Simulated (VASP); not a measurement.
# InP (F-43m) in VASP: notebook

Aim: see how the results for InP move with the level of theory and the settings. Levels: r2SCAN, PBE0. Tasks: relaxation of cell and atoms, single point.

Everything below comes from runs of VASP 6.6.1. Logs are shortened: lines on timing, memory, paths and dates and some standing lists are left out, and cuts for length are marked.

### Step 1. The cell of the first run

The structure is cubic, space group F-43m (No. 216). The conventional cell has a = 5.861 Å, b = 5.861 Å, c = 5.861 Å, α = 90.00°, β = 90.00°, γ = 90.00°. In (site symmetry -43m) has 4 P at 2.54 Å within 3.3 Å. P (site symmetry -43m) has 4 In at 2.54 Å within 3.3 Å.

### Step 2. Relaxation of cell and atoms, r2SCAN

POSCAR

```
InP
1.0
    0.0000000000      2.9305000000      2.9305000000
    2.9305000000      0.0000000000      2.9305000000
    2.9305000000      2.9305000000      0.0000000000
In P
1 1
Direct
    0.0000000000      0.0000000000      0.0000000000
    0.7500000000      0.7500000000      0.7500000000
```

INCAR.step1

```
PREC     = Accurate       # precision mode
ENCUT    = 600            # plane-wave cutoff, eV
ISMEAR   = -1             # smearing method
SIGMA    = 0.05           # smearing width, eV
LREAL    = F              # projectors in reciprocal space
LASPH    = T              # aspherical terms in the spheres
NELM     = 60             # most SCF steps
GGA      = PE             # functional
ALGO     = Normal         # electronic algorithm
EDIFF    = 1E-4           # SCF threshold, eV
LWAVE    = T              # write WAVECAR
LCHARG   = F              # write CHGCAR
```

INCAR.step2

```
PREC     = Accurate       # precision mode
ENCUT    = 600            # plane-wave cutoff, eV
EDIFF    = 1E-7           # SCF threshold, eV
ISMEAR   = -1             # smearing method
SIGMA    = 0.05           # smearing width, eV
LREAL    = F              # projectors in reciprocal space
LASPH    = T              # aspherical terms in the spheres
NELM     = 60             # most SCF steps
ALGO     = Normal         # electronic algorithm
ISIF     = 3              # what is computed and relaxed
LWAVE    = F              # write WAVECAR
LCHARG   = F              # write CHGCAR
METAGGA  = R2SCAN         # meta-GGA
LMIXTAU  = T            
IBRION   = 2              # ionic algorithm
NSW      = 60             # ionic steps
EDIFFG   = -0.01          # ionic threshold
ISTART   = 1
```

KPOINTS

```
regular mesh
0
Gamma
  8 8 8
```

Potentials or basis: VASP PAW PBE potentials, release 64 (In_d, P).

Launch:

```bash
> cat potpaw_PBE.64/In_d/POTCAR potpaw_PBE.64/P/POTCAR > POTCAR
> cp INCAR.step1 INCAR
> mpirun -np 1 vasp_std > vasp.out
> cp INCAR.step2 INCAR
> mpirun -np 1 vasp_std > vasp.out
```

OUTCAR:

```text
PREC = Accurate
   ENCUT = 600
   EDIFF = 1E-7
   ISMEAR = -1
   LREAL = F
   LASPH = T
   NELM = 60
   ISIF = 3
   METAGGA = R2SCAN
   IBRION = 2
   NSW = 60
   EDIFFG = -0.01
   ISTART = 1

 ion  position               nearest neighbor table
   1  0.000  0.000  0.000-   2 2.54   2 2.54   2 2.54   2 2.54
   2  0.750  0.750  0.750-   1 2.54   1 2.54   1 2.54   1 2.54

  LATTYP: Found a face centered cubic cell.
 ALAT       =     5.8610000000

  Lattice vectors:

 A1 = (   0.0000000000,   2.9305000000,   2.9305000000)
 A2 = (   2.9305000000,   0.0000000000,   2.9305000000)
 A3 = (   2.9305000000,   2.9305000000,   0.0000000000)

Analysis of symmetry for initial positions (statically):
=====================================================================
 Subroutine PRICEL returns:
 Original cell was already a primitive cell.

 Routine SETGRP: Setting up the symmetry group for a
 face centered cubic supercell.

 Subroutine GETGRP returns: Found 24 space group operations
 (whereof 24 operations were pure point group operations)
 out of a pool of 48 trial point group operations.

The static configuration has the point symmetry T_d .

Analysis of symmetry for dynamics (positions and initial velocities):
=====================================================================
 Subroutine PRICEL returns:
 Original cell was already a primitive cell.

 Routine SETGRP: Setting up the symmetry group for a
 face centered cubic supercell.

 Subroutine GETGRP returns: Found 24 space group operations
 (whereof 24 operations were pure point group operations)
 out of a pool of 48 trial point group operations.

The dynamic configuration has the point symmetry T_d .

 Subroutine INISYM returns: Found 24 space group operations
 (whereof 24 operations are pure point group operations),
 and found     1 'primitive' translations

----------------------------------------------------------------------------------------

                                     Primitive cell

  volume of cell :      50.3333

  direct lattice vectors                    reciprocal lattice vectors
     0.000000000  2.930500000  2.930500000    -0.170619348  0.170619348  0.170619348
     2.930500000  0.000000000  2.930500000     0.170619348 -0.170619348  0.170619348
     2.930500000  2.930500000  0.000000000     0.170619348  0.170619348 -0.170619348

  length of vectors
     4.144352845  4.144352845  4.144352845     0.295521380  0.295521380  0.295521380

  position of ions in fractional coordinates (direct lattice)
     0.000000000  0.000000000  0.000000000
     0.750000000  0.750000000  0.750000000

  ion indices of the primitive-cell ions
   primitive index   ion index
                 1           1
                 2           2

----------------------------------------------------------------------------------------

 KPOINTS: regular mesh

Automatic generation of k-mesh.
 Grid dimensions read from file:
 generate k-points for:    8    8    8

 Generating k-lattice:

  Cartesian coordinates                     Fractional coordinates (reciprocal lattice)
    -0.021327419  0.021327419  0.021327419     0.125000000  0.000000000  0.000000000
     0.021327419 -0.021327419  0.021327419     0.000000000  0.125000000  0.000000000
     0.021327419  0.021327419 -0.021327419     0.000000000  0.000000000  0.125000000

  Length of vectors
     0.036940172  0.036940172  0.036940172

  Shift w.r.t. Gamma in fractional coordinates (k-lattice)
     0.000000000  0.000000000  0.000000000

 Subroutine IBZKPT returns following result:
 ===========================================

 Found     29 irreducible k-points:

 Following reciprocal coordinates:
            Coordinates               Weight
  0.000000  0.000000  0.000000      1.000000
  0.125000  0.000000  0.000000      8.000000
  0.250000  0.000000  0.000000      8.000000
  0.375000  0.000000  0.000000      8.000000
  0.500000  0.000000  0.000000      4.000000
  0.125000  0.125000  0.000000      6.000000
[... 16 lines left out ...]
  0.500000  0.250000  0.125000     48.000000
 -0.375000  0.250000  0.125000     24.000000
 [... further k-points ...]
   k-points           NKPTS =     29   k-points in BZ     NKDIM =     29   number of bands    NBANDS=     13
   number of dos      NEDOS =    301   number of ions     NIONS =      2
   total plane-waves  NPLWV =  46656
   dimension x,y,z NGX =    36 NGY =   36 NGZ =   36
   dimension x,y,z NGXF=    72 NGYF=   72 NGZF=   72
   ions per type =               1   1
   NGX,Y,Z   is equivalent  to a cutoff of  14.44, 14.44, 14.44 a.u.
   NGXF,Y,Z  is equivalent  to a cutoff of  28.88, 28.88, 28.88 a.u.
 SYSTEM =  unknown system
   PREC   = accura    normal or accurate (medium, high low for compatibility)
   ISTART =      1    job   : 0-new  1-cont  2-samecut
   ICHARG =      0    charge: 1-file 2-atom 10-const
   ISPIN  =      1    spin polarized calculation?
   LNONCOLLINEAR =      F non collinear calculations
   LSORBIT =      F    spin-orbit coupling
   LASPH  =      T    aspherical Exc in radial PAW
   ENCUT  =  600.0 eV  44.10 Ry    6.64 a.u.   8.28  8.28  8.28*2*pi/ulx,y,z
   NELM   =     60;   NELMIN=  2; NELMDL=  0     # of ELM steps
   EDIFF  = 0.1E-06   stopping-criterion for ELM
   LREAL  =      F    real-space projection
   EDIFFG = -.1E-01   stopping-criterion for IOM
   NSW    =     60    number of steps for IOM
   IBRION =      2    ionic relax: 0-MD 1-quasi-New 2-CG
   NFREE  =      1    steps in history (QN), initial steepest desc. (CG)
   ISIF   =      3    stress and relaxation
   ISYM   =      2    0-nonsym 1-usesym 2-fastsym
   POTIM  = 0.5000    time-step for ionic-motion
   TEBEG  =    0.0;   TEEND  =   0.0 temperature during run
   PSTRESS=    0.0 pullay stress
   NELECT =      18.0000    total number of electrons
   NUPDOWN=      -1.0000    fix difference up-down
   EMIN   =  10.00;   EMAX   =-10.00  energy-range for DOS
   EFERMI =   0.00;   METHOD = LEGACY
   ISMEAR =    -1;   SIGMA  =   0.05  broadening in eV -4-tet -1-fermi 0-gaus
   EFERMI_NEDOS =   21; number of points for ismear=-14 and -15
   IALGO  =     38    algorithm
   IMIX   =      4    mixing-type and parameters
     AMIX     =   0.40;   BMIX     =  1.00
     AMIX_MAG =   1.60;   BMIX_MAG =  1.00
  volume/ion in A,a.u.               =      25.17       169.83
  Fermi-wavevector in a.u.,A,eV,Ry     =   1.162021  2.195901 18.371846  1.350293
  Thomas-Fermi vector in A             =   2.298587
   LORBIT       =      0    0 simple, 1 ext, 2 COOP (PROOUT), +10 PAW based schemes
   METAGGA = R2SCAN    functional components
   LHFCALC =     F    Hartree Fock is set to
   AEXX    =    0.0000 exact exchange contribution
   IVDW    =     0    specifies the selected vdW correction
   LEPSILON=     F    determine dielectric tensor
   LRPA    =     F    only Hartree local field effects (RPA)
 conjugate gradient relaxation of ions
 non-spin polarized calculation
  energy-cutoff  :      600.00
  volume of cell :       50.33
 maximum number of plane-waves:      1700
 NGX is ok and might be reduce to    36

--------------------------------------- Ionic step        1  -------------------------------------------

 number of electron      17.9999998 magnetization

 Free energy of the ion-electron system (eV)
  ---------------------------------------------------
  ext. energy  EPLUGINS =         0.00000000
  ---------------------------------------------------
  free energy    TOTEN  =       -32.29271739 eV

  energy without entropy =      -32.29271731  energy(sigma->0) =      -32.29271735

------------------------ aborting loop because EDIFF is reached ----------------------------------------

  FORCE on cell =-STRESS in cart. coord.  units (eV):
  Direction    XX          YY          ZZ          XY          YZ          ZX
  --------------------------------------------------------------------------------------
  -------------------------------------------------------------------------------------
  Total        0.5040446      0.5040446      0.5040446      0.0000000     -0.0000000      0.0000000
  in kB       16.0444319     16.0444319     16.0444319      0.0000000     -0.0000000      0.0000000
  external PRESSURE =      16.0444319 kB  Pullay stress =       0.0000000 kB
[... 57 lines left out ...]
  energy  without entropy=      -32.2960667975  energy(sigma->0) =      -32.29606708

--------------------------------------- Ionic step        3  -------------------------------------------

 number of electron      17.9999998 magnetization

 Free energy of the ion-electron system (eV)
  ---------------------------------------------------
  ext. energy  EPLUGINS =         0.00000000
  ---------------------------------------------------
  free energy    TOTEN  =       -32.29823095 eV

  energy without entropy =      -32.29823069  energy(sigma->0) =      -32.29823082

 E-fermi :   5.3229     XC(G=0):  -9.7781

 val. band max:        4.7716625964   @ k =   0.0000   0.0000   0.0000
 cond. band min:       5.8114807991   @ k =   0.0000   0.0000   0.0000
 fundamental gap:      1.0398182027
 Fermi energy:         5.3229439268

 k-point     1 :       0.0000    0.0000    0.0000
  band No.  band energies     occupation
      1      -9.8426      2.00000
      2      -9.8426      2.00000
      3      -9.8426      2.00000
      4      -9.6752      2.00000
      5      -9.6752      2.00000
      6      -7.0746      2.00000
      7       4.7717      1.99997
      8       4.7717      1.99997
      9       4.7717      1.99997
     10       5.8115      0.00011
     11       9.2120      0.00000
     12       9.2120      0.00000
     13       9.2120      0.00000
[... 353 lines left out ...]
 k-point    24 :      -0.3750    0.2500    0.1250
  band No.  band energies     occupation
      1      -9.9821      2.00000
      2      -9.7912      2.00000
      3      -9.7728      2.00000
      4      -9.6808      2.00000
      5      -9.6627      2.00000
      6      -5.0255      2.00000
      7      -0.7983      2.00000
      8       2.0853      2.00000
      9       3.1381      2.00000
     10       8.2501      0.00000
     11       9.2798      0.00000
     12      11.0407      0.00000
     13      12.4047      0.00000

 [... further k-points ...]

------------------------ aborting loop because EDIFF is reached ----------------------------------------

  FORCE on cell =-STRESS in cart. coord.  units (eV):
  Direction    XX          YY          ZZ          XY          YZ          ZX
  --------------------------------------------------------------------------------------
  -------------------------------------------------------------------------------------
  Total        0.0030622      0.0030622      0.0030622      0.0000000      0.0000000     -0.0000000
  in kB        0.0953437      0.0953437      0.0953437      0.0000000      0.0000000     -0.0000000
  external PRESSURE =       0.0953437 kB  Pullay stress =       0.0000000 kB
[... 17 lines left out ...]
  FREE ENERGIE OF THE ION-ELECTRON SYSTEM (eV)
  ---------------------------------------------------
  free  energy   TOTEN  =       -32.2982309532 eV

  energy  without entropy=      -32.2982306927  energy(sigma->0) =      -32.29823082

 reached required accuracy - stopping structural energy minimisation
```

It took 2.4 min on 1 thread of Intel Xeon 6975P-C (Granite Rapids), shared host; peak memory 0.24 GiB.

What came out:

| Quantity | Value |
| --- | --- |
| Free energy | -32.2982 eV |
| Relaxed volume | 25.73 Å³/atom |
| Relaxed cell | a = 4.175 Å, b = 4.175 Å, c = 4.175 Å, α = 60.00°, β = 60.00°, γ = 60.00° |
| Space group after relaxing (to 0.1 Å) | F-43m (No. 216) |
| Energy gained by relaxing | 2.8 meV/atom |
| Ionic steps | 3 |
| Pressure after relaxing | 0.0 GPa |
| Band gap on the k mesh | 1.04 eV |

The path:
| step | energy change (eV) | largest force (eV/Å) | pressure (GPa) | volume (Å³) |
| --- | --- | --- | --- | --- |
| 1 | 0.0000 | 0.0000 | 1.60 | 50.33 |
| 2 | -0.0033 | 0.0000 | -0.90 | 52.19 |
| 3 | -0.0055 | 0.0000 | 0.01 | 51.46 |

Final structure:
```xyz
2
Lattice="0.0000 2.9522 2.9522 2.9522 0.0000 2.9522 2.9522 2.9522 0.0000" Properties=species:S:1:pos:R:3 pbc="T T T"
In    0.0000    0.0000    0.0000
P     4.4282    4.4282    4.4282
```

Caveat: the PAW data sets were made with another functional, which shifts forces and pressure a little; spin-orbit coupling is left out, which moves the levels of the heavy elements. r2SCAN opens gaps a little over a GGA but as a rule still falls short of measured ones.

### Step 3. Single point, PBE0

This run uses another cell than the first one, of 26.17 Å³/atom.

POSCAR

```
InP
1.0
    0.0000000000      2.9690636329      2.9690636329
    2.9690636329      0.0000000000      2.9690636329
    2.9690636329      2.9690636329      0.0000000000
In P
1 1
Direct
    0.0000000000      0.0000000000      0.0000000000
    0.7500000000      0.7500000000      0.7500000000
```

INCAR.step1

```
SYSTEM = InP
  PREC = Accurate
  ENCUT = 520
  EDIFF = 1E-5
  ISMEAR = -1
  SIGMA = 0.05
  LREAL = .FALSE.
  LASPH = .TRUE.
  NELM = 60
  ALGO = Normal
  ISIF = 2
  LWAVE = .TRUE.
  LCHARG = .FALSE.
  NBANDS = 16
  GGA = PE
```

INCAR.step2

```
SYSTEM = InP
  PREC = Accurate
  ENCUT = 520
  EDIFF = 1E-7
  ISMEAR = -1
  SIGMA = 0.05
  LREAL = .FALSE.
  LASPH = .TRUE.
  NELM = 60
  ALGO = Normal
  ISIF = 2
  LWAVE = .FALSE.
  LCHARG = .FALSE.
  GGA = PE
  LHFCALC = .TRUE.
  AEXX = 0.25
  PRECFOCK = Normal
  NBANDS = 16
  ISTART = 1
```

KPOINTS

```
regular mesh
0
G
  4 4 4
  0 0 0
```

Potentials or basis: VASP PAW PBE potentials, release 64 (In_d, P).

Launch:

```bash
> cat potpaw_PBE.64/In_d/POTCAR potpaw_PBE.64/P/POTCAR > POTCAR
> cp INCAR.step1 INCAR
> mpirun -np 1 vasp_std > vasp.out
> cp INCAR.step2 INCAR
> mpirun -np 1 vasp_std > vasp.out
```

Wall time 4 min (1 thread of Intel Xeon 6975P-C (Granite Rapids), shared host); peak memory 0.18 GiB.

The run converged. Its results:

| Item | Value |
| --- | --- |
| Free energy | -10.8368 eV |
| Pressure | -1.5 GPa |
| Band gap on the k mesh | 2.00 eV |

Levels at points of the mesh, in eV from the valence-band top:
```tsv
k point	band 5	band 6	band 7	band 8	band 9	band 10	band 11	band 12	band 13	band 14
(0.00, 0.00, 0.00)	-15.75	-12.51	0.00	0.00	0.00	2.00	5.65	5.65	5.65	10.11
(0.50, 0.00, 0.00)	-15.74	-10.76	-6.09	-1.01	-1.01	2.88	6.38	6.38	8.68	11.12
(0.50, 0.50, 0.00)	-15.72	-10.09	-6.12	-2.43	-2.43	3.14	3.72	10.92	11.39	11.39
```

Caveat: the k points lie up to 0.46 Å⁻¹ apart; the PAW data sets were made with another functional, which shifts forces and pressure a little; spin-orbit coupling is left out, which moves the levels of the heavy elements.
